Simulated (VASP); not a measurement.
# B3O (I4/mmm) in VASP: notebook

Runs on B3O. Level: PBE. Tasks: relaxation of cell and atoms, single point.

Everything below comes from runs of VASP 6.6.1. Logs are shortened: lines on timing, memory, paths and dates and some standing lists are left out, and cuts for length are marked.

## (1) The cell of the first run

The structure is tetragonal, space group I4/mmm (No. 139). The conventional cell has a = 2.894 Å, b = 2.894 Å, c = 6.466 Å, α = 90.00°, β = 90.00°, γ = 90.00°. B (site symmetry 4/mmm) has 4 O at 2.05 Å and 8 B at 2.17 Å within 2.7 Å. Within 2.7 Å of B (site symmetry -4m2) lie 8 B at 2.05 to 2.17 Å and 4 O at 2.17 Å. O (site symmetry 4/mmm) has 12 B at 2.05 to 2.17 Å within 2.7 Å.

## (2) Relaxation of cell and atoms, PBE

INCAR reads:

```
SYSTEM = B3O
ALGO     = Normal         ! electronic algorithm
EDIFF    = 1E-7           ! SCF threshold, eV
EDIFFG   = -0.04          ! ionic threshold
ENCUT    = 1340           ! plane-wave cutoff, eV
GGA      = PE             ! functional
GGA_COMPAT= .FALSE.      
IBRION   = 2              ! ionic algorithm
ISIF     = 3              ! what is computed and relaxed
ISMEAR   = 0              ! smearing method
LASPH    = .TRUE.         ! aspherical terms in the spheres
LCHARG   = .FALSE.        ! write CHGCAR
LREAL    = .FALSE.        ! projectors in reciprocal space
LWAVE    = .FALSE.        ! write WAVECAR
NELM     = 120            ! most SCF steps
NELMIN   = 4            
NSW      = 90             ! ionic steps
PREC     = Accurate       ! precision mode
SIGMA    = 0.1            ! smearing width, eV
```

KPOINTS reads:

```
k-points
0
G
  8 8 8
  0 0 0
```

POSCAR reads:

```
B3O
1.0
   -1.4472415796      1.4472415796      3.2327993725
    1.4472415796     -1.4472415796      3.2327993725
    1.4472415796      1.4472415796     -3.2327993725
B O
3 1
Direct
    0.5000000000      0.5000000000      0.0000000000
    0.2500000000      0.7500000000      0.5000000000
    0.7500000000      0.2500000000      0.5000000000
    0.0000000000      0.0000000000      0.0000000000
```

Potentials or basis: VASP PAW PBE potentials, release 64 (B_h, O_h).

Launch:

```sh
> cat potpaw_PBE.64/B_h/POTCAR potpaw_PBE.64/O_h/POTCAR > POTCAR
> mpirun -np 1 vasp_std > vasp.out
```

OUTCAR:

```text
SYSTEM = B3O
   EDIFF = 1E-7
   EDIFFG = -0.04
   ENCUT = 1340
   GGA = PE
   IBRION = 2
   ISIF = 3
   ISMEAR = 0
   LASPH = .TRUE.
   LREAL = .FALSE.
   NELM = 120
   NELMIN = 4
   NSW = 90
   PREC = Accurate

 ion  position               nearest neighbor table
   1  0.500  0.500  0.000-
   2  0.250  0.750  0.500-
   3  0.750  0.250  0.500-
   4  0.000  0.000  0.000-

  LATTYP: Found a body centered tetragonal cell.
 ALAT       =     2.8944831592
 C/A-ratio  =     2.2337662337

  Lattice vectors:

 A1 = (  -1.4472415796,   1.4472415796,   3.2327993725)
 A2 = (   1.4472415796,  -1.4472415796,   3.2327993725)
 A3 = (   1.4472415796,   1.4472415796,  -3.2327993725)

Analysis of symmetry for initial positions (statically):
=====================================================================
 Subroutine PRICEL returns:
 Original cell was already a primitive cell.

 Routine SETGRP: Setting up the symmetry group for a
 body centered tetragonal supercell.

 Subroutine GETGRP returns: Found 16 space group operations
 (whereof 16 operations were pure point group operations)
 out of a pool of 16 trial point group operations.

The static configuration has the point symmetry D_4h.

Analysis of symmetry for dynamics (positions and initial velocities):
=====================================================================
 Subroutine PRICEL returns:
 Original cell was already a primitive cell.

 Routine SETGRP: Setting up the symmetry group for a
 body centered tetragonal supercell.

 Subroutine GETGRP returns: Found 16 space group operations
 (whereof 16 operations were pure point group operations)
 out of a pool of 16 trial point group operations.

The dynamic configuration has the point symmetry D_4h.

 Subroutine INISYM returns: Found 16 space group operations
 (whereof 16 operations are pure point group operations),
 and found     1 'primitive' translations

----------------------------------------------------------------------------------------

                                     Primitive cell

  volume of cell :      27.0845

  direct lattice vectors                    reciprocal lattice vectors
    -1.447241580  1.447241580  3.232799373     0.000000000  0.345484822  0.154664717
[... 119 lines left out ...]
   LEPSILON=     F    determine dielectric tensor
   LRPA    =     F    only Hartree local field effects (RPA)
 conjugate gradient relaxation of ions
 non-spin polarized calculation
 Gauss-broadening in eV      SIGMA  =   0.10
  energy-cutoff  :     1340.00
  volume of cell :       27.08
 maximum number of plane-waves:      3060
 NGX is ok and might be reduce to    48

--------------------------------------- Ionic step        1  -------------------------------------------

 number of electron      15.0000000 magnetization

 Free energy of the ion-electron system (eV)
  ---------------------------------------------------
  ext. energy  EPLUGINS =         0.00000000
  ---------------------------------------------------
  free energy    TOTEN  =       -17.91676008 eV

  energy without entropy =      -17.91145581  energy(sigma->0) =      -17.91410795

------------------------ aborting loop because EDIFF is reached ----------------------------------------

  FORCE on cell =-STRESS in cart. coord.  units (eV):
  Direction    XX          YY          ZZ          XY          YZ          ZX
  --------------------------------------------------------------------------------------
  -------------------------------------------------------------------------------------
  Total        0.8251073      0.8251073      3.4002423      0.0000000     -0.0000000      0.0000000
  in kB       48.8090342     48.8090342    201.1405555      0.0000000     -0.0000000      0.0000000
  external PRESSURE =      99.5862080 kB  Pullay stress =       0.0000000 kB
[... 95 lines left out ...]
  FREE ENERGIE OF THE ION-ELECTRON SYSTEM (eV)
  ---------------------------------------------------
  free  energy   TOTEN  =       -18.0315270208 eV

  energy  without entropy=      -18.0249297367  energy(sigma->0) =      -18.02822838

[... ionic steps 4 to 14 ...]

--------------------------------------- Ionic step       15  -------------------------------------------

 number of electron      14.9999997 magnetization

------------------------ aborting loop because EDIFF is reached ----------------------------------------
[... 71 lines left out ...]
--------------------------------------- Ionic step       17  -------------------------------------------

 number of electron      14.9999999 magnetization

 Free energy of the ion-electron system (eV)
  ---------------------------------------------------
  ext. energy  EPLUGINS =         0.00000000
  ---------------------------------------------------
  free energy    TOTEN  =       -20.91394008 eV

  energy without entropy =      -20.90367730  energy(sigma->0) =      -20.90880869

 E-fermi :   8.4611     XC(G=0): -11.8262

 val. band max:        8.4541057713   @ k =   0.5000   0.5000   0.3750
 cond. band min:       8.4668788396   @ k =   0.3750   0.2500   0.0000
 fundamental gap:      0.0127730682
 Fermi energy:         8.4610941553

 k-point     1 :       0.0000    0.0000    0.0000
  band No.  band energies     occupation
      1     -15.7916      2.00000
      2      -5.8709      2.00000
      3      -1.5926      2.00000
      4       1.4794      2.00000
      5       1.4794      2.00000
      6       5.3792      2.00000
      7       7.8626      2.00000
      8       8.6704      0.00307
      9       8.6704      0.00307
     10      13.0115      0.00000
     11      18.4234      0.00000
[... 309 lines left out ...]
 k-point    24 :       0.3750    0.1250    0.1250
  band No.  band energies     occupation
      1     -13.1885      2.00000
      2      -4.3393      2.00000
      3      -0.6340      2.00000
      4      -0.5546      2.00000
      5      -0.3387      2.00000
      6       3.2195      2.00000
      7       7.7030      2.00000
      8       8.1786      1.99994
      9      10.3114      0.00000
     10      10.3232      0.00000
     11      10.6837      0.00000

 [... further k-points ...]

------------------------ aborting loop because EDIFF is reached ----------------------------------------

  FORCE on cell =-STRESS in cart. coord.  units (eV):
  Direction    XX          YY          ZZ          XY          YZ          ZX
  --------------------------------------------------------------------------------------
  -------------------------------------------------------------------------------------
  Total       -0.0634725     -0.0634725      0.0898026      0.0000000     -0.0000000     -0.0000000
  in kB       -3.3739565     -3.3739565      4.7735667      0.0000000     -0.0000000     -0.0000000
  external PRESSURE =      -0.6581155 kB  Pullay stress =       0.0000000 kB
[... 19 lines left out ...]
  FREE ENERGIE OF THE ION-ELECTRON SYSTEM (eV)
  ---------------------------------------------------
  free  energy   TOTEN  =       -20.9139400818 eV

  energy  without entropy=      -20.9036772968  energy(sigma->0) =      -20.90880869

 reached required accuracy - stopping structural energy minimisation
```

OSZICAR:

```text
N       E                     dE             d eps       ncg     rms          rms(c)
DAV:   1     0.647763253085E+02    0.64776E+02   -0.12466E+04  1298   0.261E+03
[... 191 lines left out ...]
DAV:   1    -0.209166898876E+02   -0.33981E-02   -0.78842E-02  1328   0.369E+00    0.370E-01
DAV:   2    -0.209141112203E+02    0.25787E-02   -0.88386E-03  1370   0.104E+00    0.792E-02
DAV:   3    -0.209139937751E+02    0.11745E-03   -0.67403E-04  1458   0.288E-01    0.378E-02
DAV:   4    -0.209139429451E+02    0.50830E-04   -0.10033E-04  1566   0.871E-02    0.133E-02
DAV:   5    -0.209139397351E+02    0.32100E-05   -0.11172E-05  1510   0.341E-02    0.427E-03
DAV:   6    -0.209139401071E+02   -0.37201E-06   -0.31800E-06  1533   0.150E-02    0.306E-03
DAV:   7    -0.209139400818E+02    0.25306E-07   -0.95029E-07  1376   0.886E-03
  17 F= -.20913940E+02 E0= -.20908809E+02  d E =-.407490E+00
```

Wall time 13 min (1 thread of AMD EPYC 9R45 (Zen 5), shared host); peak memory 0.34 GiB.

What came out:

```
Free energy                           : -20.9139 eV
Relaxed volume                        : 7.54 Å³/atom
Relaxed cell                          : a = 5.450 Å, b = 5.450 Å, c = 5.450 Å, α = 154.42°, β = 154.42°, γ = 36.49°
Space group after relaxing (to 0.1 Å) : I4/mmm (No. 139)
Pressure after relaxing               : -0.1 GPa
Band gap on the k mesh                : zero (an odd number of electrons rules out a gap without spin polarisation)
```

Final structure:
```
B O
1.0
    -1.20653    1.20653    5.17631
     1.20653   -1.20653    5.17631
     1.20653    1.20653   -5.17631
B O
3 1
Direct
  0.50000 0.50000 0.00000
  0.25000 0.75000 0.50000
  0.75000 0.25000 0.50000
  0.00000 0.00000 0.00000
```

Caveat: a cell axis changed by over 15 % at a fixed basis, so the end point is rough; an odd number of electrons without spin polarisation forces a metal; a magnetic or distorted state may lie lower.

## (3) Single point, PBE

INCAR reads:

```
PREC = Accurate
ENCUT = 600
EDIFF = 1E-6
ISMEAR = 0
SIGMA = 0.1
LREAL = False
LASPH = True
NELM = 120
ALGO = Normal
ISIF = 2
LWAVE = False
LCHARG = False
GGA = PE
NBANDS = 16
GGA_COMPAT = False
```

KPOINTS reads:

```
Automatic mesh
0
Gamma
  8 8 8
```

POSCAR is that of step 2.

Potentials or basis: VASP PAW PBE potentials, release 64 (B, O).

Launch:

```sh
> cat potpaw_PBE.64/B/POTCAR potpaw_PBE.64/O/POTCAR > POTCAR
> mpirun -np 1 vasp_std > vasp.out
```

Wall time 19 s (1 thread of Intel Xeon 8481C, shared host); peak memory 0.17 GiB.

It converged, with:

* Free energy: -17.9141 eV
* Pressure: 10.0 GPa
* Band gap on the k mesh: zero (an odd number of electrons rules out a gap without spin polarisation)

Stress tensor (GPa, compression positive):
```
 4.96  0.00  0.00
 0.00  4.96  0.00
 0.00  0.00 20.15
```

Levels at points of the mesh, in eV from the Fermi level:
| k point | band 5 | band 6 | band 7 | band 8 | band 9 | band 10 |
| --- | --- | --- | --- | --- | --- | --- |
| (0.00, 0.00, 0.00) | -5.71 | -1.52 | -1.52 | -1.16 | -0.25 | 2.56 |
| (0.50, 0.00, 0.00) | -4.84 | -2.38 | -1.33 | 0.08 | 2.00 | 3.43 |
| (0.50, 0.50, 0.00) | -8.22 | -4.55 | -2.84 | 0.10 | 0.50 | 1.48 |
| (0.50, 0.50, 0.50) | -6.65 | -1.33 | 0.70 | 0.70 | 1.93 | 6.28 |

Caveat: the stress differs along the axes, from 5 to 20 GPa; an odd number of electrons without spin polarisation forces a metal; a magnetic or distorted state may lie lower.

## (4) Single point, PBE, collinear spin, ferromagnetic start

INCAR reads:

```
SYSTEM = B3O
ALGO = Normal
EDIFF = 1E-6
ENCUT = 600
GGA = PE
GGA_COMPAT = .FALSE.
ISIF = 2
ISMEAR = 0
ISPIN = 2
LASPH = .TRUE.
LCHARG = .FALSE.
LORBIT = 11
LREAL = .FALSE.
LWAVE = .FALSE.
MAGMOM = 0 0 0 1
NBANDS = 20
NELM = 200
PREC = Accurate
SIGMA = 0.1
```

KPOINTS reads:

```
k-points
0
G
  8 8 8
  0 0 0
```

POSCAR is that of step 3.

Launch:

```sh
> cat potpaw_PBE.64/B/POTCAR potpaw_PBE.64/O/POTCAR > POTCAR
> mpirun -np 1 vasp_std > vasp.out
```

Run time: 69 s. Hardware: 1 thread of Intel Xeon 8481C, shared host; peak memory 0.22 GiB.

The run converged. Its results:

* Free energy: -17.9141 eV
* Pressure: 10.0 GPa
* Net moment: 0.00 μB per cell
* Valence electrons inside the program's atomic spheres: B 1.49, 1.60 (each value once); O 4.89

Stress tensor (GPa, compression positive):
```
 4.94  0.00  0.00
 0.00  4.94  0.00
 0.00  0.00 20.13
```

Levels at points of the mesh, in eV from the Fermi level:
Spin up:
| k point | band 5 | band 6 | band 7 | band 8 | band 9 | band 10 |
| --- | --- | --- | --- | --- | --- | --- |
| (0.00, 0.00, 0.00) | -5.71 | -1.53 | -1.53 | -1.16 | -0.25 | 2.56 |
| (0.50, 0.00, 0.00) | -4.84 | -2.38 | -1.33 | 0.08 | 2.00 | 3.43 |
| (0.50, 0.50, 0.00) | -8.22 | -4.55 | -2.84 | 0.10 | 0.50 | 1.48 |
| (0.50, 0.50, 0.50) | -6.65 | -1.33 | 0.70 | 0.70 | 1.93 | 6.28 |
Spin down:
```tsv
k point	band 5	band 6	band 7	band 8	band 9	band 10
(0.00, 0.00, 0.00)	-5.71	-1.53	-1.53	-1.16	-0.25	2.56
(0.50, 0.00, 0.00)	-4.84	-2.38	-1.33	0.08	2.00	3.43
(0.50, 0.50, 0.00)	-8.22	-4.55	-2.84	0.10	0.50	1.48
(0.50, 0.50, 0.50)	-6.65	-1.33	0.70	0.70	1.93	6.28
```

Caveat: the stress differs along the axes, from 5 to 20 GPa.

## (5) The runs side by side

```tsv
task	potentials or basis	spin	cell	cutoff (eV)	gap on the mesh (eV)	pressure (GPa)
relaxation of cell and atoms	VASP PAW PBE potentials, release 64 (B_h, O_h)	off	relaxed	1340	none	-0.1
single point	VASP PAW PBE potentials, release 64 (B, O)	off	as given	600	none	10.0
single point	VASP PAW PBE potentials, release 64 (B, O)	collinear, ferromagnetic start	as given	600	none	10.0
```

Alike in all rows: level PBE; k mesh 8 × 8 × 8; smearing gaussian 0.1 eV.

Caveats: an odd number of electrons without spin polarisation forces a metal (at least some runs); a magnetic or distorted state may lie lower (at least some runs); the stress differs along the axes, from 5 to 20 GPa (at least some runs); a cell axis changed by over 15 % at a fixed basis, so the end point is rough (at least some runs).

Absolute energies hang on the potentials; compare differences alone.

The gap in the log of VASP goes by the Fermi energy; the results here count the filled bands.